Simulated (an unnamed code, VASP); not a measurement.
# One calculation of Sr, two programs

```
Sr
1.0
    -3.72950    3.72950    1.99840
     3.72950   -3.72950    1.99840
     3.72950    3.72950   -1.99840
Sr
2
Cartesian
  0.0000 0.0000 0.0000
  0.0000 3.7295 0.9992
```

Alike in both runs: functional PBE; k mesh 16 × 16 × 16; occupations gaussian, width 0.1 eV; no spin polarisation.

The unnamed code relaxed the structure, and its values are those at the end. VASP's run is a single point on that final structure, the one shown.

|  | VASP | unnamed code |
| --- | --- | --- |
| version | VASP 6.6.1 | unnamed code |
| potentials or method | VASP PAW PBE potentials, release 64 (Sr_sv) | scalar-relativistic, plane waves, PAW |
| plane-wave cutoff (eV) | 520 | 420 |
| valence electrons in the cell | 20 | 20 |

|  | VASP | unnamed code | unnamed code less VASP |
| --- | --- | --- | --- |
| gap on the k mesh at the Fermi level (eV) | none | none | - |
| pressure (GPa) | 0.0 | 0.0 | 0.00 |

A gap of «none» marks a metal or a gap that the smearing closes. With one functional, cell and mesh, what is left measures potentials, basis and numerics.
